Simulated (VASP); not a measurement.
# FeO (R-3m) in VASP: single point with r2SCAN

Aim: the single point of FeO with r2SCAN.

Program: VASP 6.6.1. These are calculated values, not measurements. Logs are shortened: lines on timing, memory, paths and dates and some standing lists are left out, and cuts for length are marked.

## 1. The cell of the first run

It takes space group R-3m (No. 166, trigonal). Conventional cell: a = 3.035 Å, b = 3.035 Å, c = 7.547 Å, α = 90.00°, β = 90.00°, γ = 120.00°. Within 2.9 Å of Fe (site symmetry -3m) lie 6 O at 2.16 Å. O (site symmetry -3m) has 6 Fe at 2.16 Å within 2.9 Å.

## 2. Single point, r2SCAN, collinear spin, ferromagnetic start

POSCAR

```
FeO
1.0
    1.5176813758      0.8762337509      2.5157933572
   -1.5176813758      0.8762337509      2.5157933572
    0.0000000000     -1.7524675018      2.5157933572
Fe O
1 1
Direct
    0.0000000000      0.0000000000      0.0000000000
    0.5000000000      0.5000000000      0.5000000000
```

INCAR.step1

```
PREC = Accurate
ENCUT = 660
ISMEAR = 0
SIGMA = 0.1
LREAL = False
LASPH = True
NELM = 200
ISPIN = 2
MAGMOM = 4 0
LMAXMIX = 4
NBANDS = 18
GGA = PE
ALGO = Normal
EDIFF = 1E-5
LWAVE = True
LCHARG = False
GGA_COMPAT = False
```

INCAR.step2

```
PREC = Accurate
ENCUT = 660
EDIFF = 1E-6
ISMEAR = 0
SIGMA = 0.1
LREAL = False
LASPH = True
NELM = 200
ALGO = Normal
ISIF = 2
LWAVE = False
LCHARG = False
ISPIN = 2
MAGMOM = 4 0
LORBIT = 11
LMAXMIX = 4
METAGGA = R2SCAN
LMIXTAU = True
NBANDS = 18
ISTART = 1
GGA_COMPAT = False
```

KPOINTS

```
Automatic mesh
0
Gamma
  9 9 9
```

Potentials or basis: VASP PAW PBE potentials, release 64 (Fe, O).

On the command line:

```console
> cat potpaw_PBE.64/Fe/POTCAR potpaw_PBE.64/O/POTCAR > POTCAR
> cp INCAR.step1 INCAR
> mpirun -np 1 vasp_std > vasp.out
> cp INCAR.step2 INCAR
> mpirun -np 1 vasp_std > vasp.out
```

OUTCAR:

```text
PREC = Accurate
   ENCUT = 660
   EDIFF = 1E-6
   ISMEAR = 0
   LREAL = False
   LASPH = True
   NELM = 200
   ISIF = 2
   ISPIN = 2
   LORBIT = 11
   METAGGA = R2SCAN
   ISTART = 1

 ion  position               nearest neighbor table
   1  0.000  0.000  0.000-   2 2.16   2 2.16   2 2.16   2 2.16   2 2.16   2 2.16
   2  0.500  0.500  0.500-   1 2.16   1 2.16   1 2.16   1 2.16   1 2.16   1 2.16

  LATTYP: Found a trigonal (rhomboedric) cell.
 ALAT       =     3.0660004176
 COS(alpha) =     0.5099427870

  Lattice vectors:

 A1 = (   1.5176813758,   0.8762337509,   2.5157933572)
 A2 = (  -1.5176813758,   0.8762337509,   2.5157933572)
 A3 = (   0.0000000000,  -1.7524675018,   2.5157933572)

Analysis of symmetry for initial positions (statically):
=====================================================================
 Subroutine PRICEL returns:
 Original cell was already a primitive cell.

 Routine SETGRP: Setting up the symmetry group for a
 trigonal (rhombohedral) supercell.

 Subroutine GETGRP returns: Found 12 space group operations
 (whereof 12 operations were pure point group operations)
 out of a pool of 12 trial point group operations.

The static configuration has the point symmetry D_3d.

Analysis of symmetry for dynamics (positions and initial velocities):
=====================================================================
 Subroutine PRICEL returns:
 Original cell was already a primitive cell.

 Routine SETGRP: Setting up the symmetry group for a
 trigonal (rhombohedral) supercell.

 Subroutine GETGRP returns: Found 12 space group operations
 (whereof 12 operations were pure point group operations)
 out of a pool of 12 trial point group operations.

The dynamic configuration has the point symmetry D_3d.

Analysis of structural, dynamic, and magnetic symmetry:
=====================================================================
 Subroutine PRICEL returns:
 Original cell was already a primitive cell.

 Routine SETGRP: Setting up the symmetry group for a
 trigonal (rhombohedral) supercell.

 Subroutine GETGRP returns: Found 12 space group operations
 (whereof 12 operations were pure point group operations)
 out of a pool of 12 trial point group operations.

The overall configuration has the point symmetry D_3d.

 Subroutine INISYM returns: Found 12 space group operations
 (whereof 12 operations are pure point group operations),
 and found     1 'primitive' translations

----------------------------------------------------------------------------------------

                                     Primitive cell

  volume of cell :      20.0737

  direct lattice vectors                    reciprocal lattice vectors
     1.517681376  0.876233751  2.515793357     0.329449915  0.190207997  0.132496309
    -1.517681376  0.876233751  2.515793357    -0.329449915  0.190207997  0.132496309
     0.000000000 -1.752467502  2.515793357     0.000000000 -0.380415994  0.132496309

  length of vectors
     3.066000418  3.066000418  3.066000418     0.402829493  0.402829493  0.402829493

  position of ions in fractional coordinates (direct lattice)
     0.000000000  0.000000000  0.000000000
     0.500000000  0.500000000  0.500000000

  ion indices of the primitive-cell ions
   primitive index   ion index
                 1           1
                 2           2

----------------------------------------------------------------------------------------

 KPOINTS: Automatic mesh

Automatic generation of k-mesh.
 Grid dimensions read from file:
 generate k-points for:    9    9    9

 Generating k-lattice:

  Cartesian coordinates                     Fractional coordinates (reciprocal lattice)
     0.036605546  0.021134222  0.014721812     0.111111111  0.000000000  0.000000000
    -0.036605546  0.021134222  0.014721812     0.000000000  0.111111111  0.000000000
     0.000000000 -0.042268444  0.014721812     0.000000000  0.000000000  0.111111111

  Length of vectors
     0.044758833  0.044758833  0.044758833

  Shift w.r.t. Gamma in fractional coordinates (k-lattice)
     0.000000000  0.000000000  0.000000000

 Subroutine IBZKPT returns following result:
 ===========================================

 Found     85 irreducible k-points:

 Following reciprocal coordinates:
            Coordinates               Weight
  0.000000  0.000000  0.000000      1.000000
  0.111111 -0.000000 -0.000000      6.000000
  0.222222 -0.000000 -0.000000      6.000000
  0.333333 -0.000000  0.000000      6.000000
  0.444444 -0.000000 -0.000000      6.000000
  0.111111  0.111111  0.000000      6.000000
[... 16 lines left out ...]
 -0.333333  0.333333  0.000000      6.000000
  0.444444  0.444444  0.000000      6.000000
 [... further k-points ...]
   k-points           NKPTS =     85   k-points in BZ     NKDIM =     85   number of bands    NBANDS=     18
   number of dos      NEDOS =    301   number of ions     NIONS =      2
   total plane-waves  NPLWV =  21952
   dimension x,y,z NGX =    28 NGY =   28 NGZ =   28
   dimension x,y,z NGXF=    56 NGYF=   56 NGZF=   56
   ions per type =               1   1
   NGX,Y,Z   is equivalent  to a cutoff of  15.18, 15.18, 15.18 a.u.
   NGXF,Y,Z  is equivalent  to a cutoff of  30.36, 30.36, 30.36 a.u.
 SYSTEM =  unknown system
   PREC   = accura    normal or accurate (medium, high low for compatibility)
   ISTART =      1    job   : 0-new  1-cont  2-samecut
   ICHARG =      0    charge: 1-file 2-atom 10-const
   ISPIN  =      2    spin polarized calculation?
   LNONCOLLINEAR =      F non collinear calculations
   LSORBIT =      F    spin-orbit coupling
   LASPH  =      T    aspherical Exc in radial PAW
   ENCUT  =  660.0 eV  48.51 Ry    6.96 a.u.   6.42  6.42  6.42*2*pi/ulx,y,z
   NELM   =    200;   NELMIN=  2; NELMDL=  0     # of ELM steps
   EDIFF  = 0.1E-05   stopping-criterion for ELM
   LREAL  =      F    real-space projection
   EDIFFG = 0.1E-04   stopping-criterion for IOM
   NSW    =      0    number of steps for IOM
   IBRION =     -1    ionic relax: 0-MD 1-quasi-New 2-CG
   NFREE  =      0    steps in history (QN), initial steepest desc. (CG)
   ISIF   =      2    stress and relaxation
   ISYM   =      2    0-nonsym 1-usesym 2-fastsym
   POTIM  = 0.5000    time-step for ionic-motion
   TEBEG  =    0.0;   TEEND  =   0.0 temperature during run
   PSTRESS=    0.0 pullay stress
   NELECT =      14.0000    total number of electrons
   NUPDOWN=      -1.0000    fix difference up-down
   EMIN   =  10.00;   EMAX   =-10.00  energy-range for DOS
   EFERMI =   0.00;   METHOD = LEGACY
   ISMEAR =     0;   SIGMA  =   0.10  broadening in eV -4-tet -1-fermi 0-gaus
   EFERMI_NEDOS =   21; number of points for ismear=-14 and -15
   IALGO  =     38    algorithm
   IMIX   =      4    mixing-type and parameters
     AMIX     =   0.40;   BMIX     =  1.00
     AMIX_MAG =   1.60;   BMIX_MAG =  1.00
  volume/ion in A,a.u.               =      10.04        67.73
  Fermi-wavevector in a.u.,A,eV,Ry     =   1.451806  2.743515 28.677551  2.107741
  Thomas-Fermi vector in A             =   2.569261
   LORBIT       =     11    0 simple, 1 ext, 2 COOP (PROOUT), +10 PAW based schemes
   METAGGA = R2SCAN    functional components
   LHFCALC =     F    Hartree Fock is set to
   AEXX    =    0.0000 exact exchange contribution
   IVDW    =     0    specifies the selected vdW correction
   LEPSILON=     F    determine dielectric tensor
   LRPA    =     F    only Hartree local field effects (RPA)
 spin polarized calculation
 Gauss-broadening in eV      SIGMA  =   0.10
  energy-cutoff  :      660.00
  volume of cell :       20.07
 maximum number of plane-waves:       783
 NGX is ok and might be reduce to    28

 number of electron      14.0000000 magnetization       4.0016173

 Free energy of the ion-electron system (eV)
  ---------------------------------------------------
  ext. energy  EPLUGINS =         0.00000000
  ---------------------------------------------------
  free energy    TOTEN  =       -22.81811600 eV

  energy without entropy =      -22.81192248  energy(sigma->0) =      -22.81501924

 E-fermi :   6.5061     XC(G=0): -12.7615

 val. band max:        6.4980396254   @ k =   0.2222   0.1111  -0.0000
 cond. band min:       6.5094841483   @ k =   0.2222   0.2222   0.1111
 fundamental gap:      0.0114445228
 Fermi energy:         6.5061383470

 spin component 1

 k-point     1 :       0.0000    0.0000    0.0000
  band No.  band energies     occupation
      1     -15.7678      1.00000
      2       1.6051      1.00000
      3       1.6628      1.00000
      4       1.6628      1.00000
      5       1.7274      1.00000
      6       1.7274      1.00000
[... 10 lines left out ...]
     17      27.6598      0.00000
     18      30.5256      0.00000

 k-point     2 :       0.1111   -0.0000   -0.0000
  band No.  band energies     occupation
      1     -15.6519      1.00000
      2       0.7791      1.00000
      3       0.8024      1.00000
      4       0.8512      1.00000
      5       1.7092      1.00000
      6       1.7476      1.00000
[... 10 lines left out ...]
     17      28.9888      0.00000
     18      32.3878      0.00000

 k-point     3 :       0.2222   -0.0000   -0.0000
  band No.  band energies     occupation
      1     -15.3438      1.00000
      2      -0.7005      1.00000
      3      -0.0899      1.00000
      4      -0.0139      1.00000
      5       1.9225      1.00000
      6       1.9648      1.00000
[... 412 lines left out ...]
 k-point    23 :      -0.3333    0.3333    0.0000
  band No.  band energies     occupation
      1     -14.6093      1.00000
      2      -1.7110      1.00000
      3      -1.0734      1.00000
      4      -0.7219      1.00000
      5       2.1320      1.00000
      6       2.4255      1.00000
[... 10 lines left out ...]
     17      34.5898      0.00000
     18      36.1728      0.00000

 k-point    24 :       0.4444    0.4444    0.0000
  band No.  band energies     occupation
      1     -14.7292      1.00000
      2      -1.5661      1.00000
      3       0.7927      1.00000
      4       0.8483      1.00000
      5       0.8931      1.00000
      6       2.0691      1.00000
[... 10 lines left out ...]
     17      36.6983      0.00000
     18      36.7072      0.00000

 [... further k-points ...]

 spin component 2

 k-point     1 :       0.0000    0.0000    0.0000
  band No.  band energies     occupation
      1     -15.2277      1.00000
      2       2.6271      1.00000
      3       2.7276      1.00000
      4       2.7276      1.00000
      5       5.7220      1.00000
      6       5.8029      1.00000
[... 10 lines left out ...]
     17      29.7852      0.00000
     18      31.9666      0.00000

 k-point     2 :       0.1111   -0.0000   -0.0000
  band No.  band energies     occupation
      1     -15.1056      1.00000
      2       1.8434      1.00000
      3       2.3276      1.00000
      4       2.4174      1.00000
      5       5.8759      1.00000
      6       5.9417      1.00000
[... 10 lines left out ...]
     17      30.8083      0.00000
     18      34.0788      0.00000

 k-point     3 :       0.2222   -0.0000   -0.0000
  band No.  band energies     occupation
      1     -14.7803      1.00000
      2       0.2585      1.00000
      3       1.7011      1.00000
      4       1.7948      1.00000
      5       6.2051      0.99999
      6       6.2389      0.99992
[... 412 lines left out ...]
 k-point    23 :      -0.3333    0.3333    0.0000
  band No.  band energies     occupation
      1     -13.9654      1.00000
      2      -0.7270      1.00000
      3      -0.3027      1.00000
      4       0.9341      1.00000
      5       6.3048      0.99780
      6       6.9655      0.00000
[... 10 lines left out ...]
     17      35.6735      0.00000
     18      37.4010      0.00000

 k-point    24 :       0.4444    0.4444    0.0000
  band No.  band energies     occupation
      1     -14.0709      1.00000
      2      -1.0188      1.00000
      3       1.4361      1.00000
      4       1.5429      1.00000
      5       4.4096      1.00000
      6       7.2886      0.00000
[... 10 lines left out ...]
     17      37.0542      0.00000
     18      37.0717      0.00000

 [... further k-points ...]

------------------------ aborting loop because EDIFF is reached ----------------------------------------

  FORCE on cell =-STRESS in cart. coord.  units (eV):
  Direction    XX          YY          ZZ          XY          YZ          ZX
  --------------------------------------------------------------------------------------
  -------------------------------------------------------------------------------------
  Total       -0.7972353     -0.7972353     -0.9681050      0.0000000     -0.0000000     -0.0000000
  in kB      -63.6312288    -63.6312288    -77.2691739      0.0000000     -0.0000000     -0.0000000
  external PRESSURE =     -68.1772105 kB  Pullay stress =       0.0000000 kB

 VOLUME and BASIS-vectors are now :
 -----------------------------------------------------------------------------
  energy-cutoff  :      660.00
  volume of cell :       20.07
      direct lattice vectors                 reciprocal lattice vectors
     1.517681376  0.876233751  2.515793357     0.329449915  0.190207997  0.132496309
    -1.517681376  0.876233751  2.515793357    -0.329449915  0.190207997  0.132496309
     0.000000000 -1.752467502  2.515793357     0.000000000 -0.380415994  0.132496309

 POSITION                                       TOTAL-FORCE (eV/Angst)
 -----------------------------------------------------------------------------------
      0.00000      0.00000      0.00000         0.000000      0.000000      0.000000
      0.00000      0.00000      3.77369        -0.000000     -0.000000     -0.000000
 -----------------------------------------------------------------------------------
    total drift:                                0.000000     -0.000000      0.000000

  FREE ENERGIE OF THE ION-ELECTRON SYSTEM (eV)
  ---------------------------------------------------
  free  energy   TOTEN  =       -22.8181160003 eV

  energy  without entropy=      -22.8119224804  energy(sigma->0) =      -22.81501924

 total charge

# of ion       s       p       d       tot
------------------------------------------
    1        0.279   0.358   6.062   6.699
    2        1.553   3.481   0.000   5.034
--------------------------------------------------
tot          1.832   3.840   6.062  11.734

 magnetization (x)

# of ion       s       p       d       tot
------------------------------------------
    1        0.028   0.017   3.640   3.685
    2        0.031   0.248   0.000   0.279
--------------------------------------------------
tot          0.059   0.265   3.640   3.964
```

Run time: 7 min. Hardware: 1 thread of Intel Xeon 8481C, shared host; peak memory 0.23 GiB.

What came out:

```yaml
Free_energy: -22.8181 eV
Pressure: -6.8 GPa
Band_gap_on_the_k_mesh: zero (filled and empty bands overlap)
Net_moment: 4.00 μB per cell
Site_moments: Fe +3.69; O +0.28 μB
Valence_electrons_inside_the_program's_atomic_spheres: Fe 6.70; O 5.03
```

Levels at points of the mesh, in eV from the Fermi level:
Spin up:
```tsv
k point	band 6	band 7	band 8	band 9	band 10	band 11	band 12	band 13
(0.00, 0.00, 0.00)	-4.78	-4.54	-4.44	-4.44	-0.02	15.69	16.83	17.24
```
Spin down:
| k point | band 2 | band 3 | band 4 | band 5 | band 6 | band 7 | band 8 | band 9 |
| --- | --- | --- | --- | --- | --- | --- | --- | --- |
| (0.00, 0.00, 0.00) | -3.88 | -3.78 | -3.78 | -0.78 | -0.70 | -0.70 | 0.61 | 0.61 |

Caveat: the cell stands under tension; the PAW data sets were made with another functional, which shifts forces and pressure a little; a cell with one magnetic atom can't hold antiferromagnetic order, which such compounds often take; semilocal functionals often make such compounds metallic where correlation or magnetic order opens a gap, which also shifts bond lengths.
